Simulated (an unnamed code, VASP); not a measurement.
## Be2C: VASP beside the unnamed code

```xyz
3
Lattice="0.0000 2.1650 2.1650 2.1650 0.0000 2.1650 2.1650 2.1650 0.0000" Properties=species:S:1:pos:R:3 pbc="T T T"
C     0.0000    0.0000    0.0000
Be    3.2475    3.2475    3.2475
Be    1.0825    1.0825    1.0825
```

Alike in both runs: task single point; functional PBE; k mesh 11 × 11 × 11; occupations fermi-dirac, width 0.05 eV; no spin polarisation.

```csv
,VASP,unnamed code
version,VASP 6.6.1,unnamed code
potentials or method,"VASP PAW PBE potentials, release 64 (C, Be)",unnamed-code PAW
plane-wave cutoff (eV),600,420
valence electrons in the cell,8,8
```

|  | VASP | unnamed code | unnamed code less VASP |
| --- | --- | --- | --- |
| gap on the k mesh at the Fermi level (eV) | 1.25 | 1.27 | +0.013 |
| least direct gap on the mesh (eV) | 4.13 | 4.14 | +0.008 |
| pressure (GPa) | 0.0 | -0.2 | -0.25 |

Noted on the unnamed code's run: odd divisions of the mesh miss points on the zone boundary, where band edges often lie, so the gap on the mesh can be too wide.

Time and hardware:

|  | VASP | unnamed code |
| --- | --- | --- |
| wall time | not given | 0.54 s |
| run on | 1 core | 2 threads |
| processor | Intel Xeon 8259CL | Arm Neoverse V1 |
| launch command | `mpirun -np 1 vasp_std > vasp.out` | `dft run input.yaml --threads 2 --pin off --max-ram 5120MiB --backend cpu --events-out ev --progress --plain --runs-dir out` |

Each time is that of a single run on a host shared with other jobs, which can slow it. A run may also have computed things that aren't shown. The unnamed code was a development build.
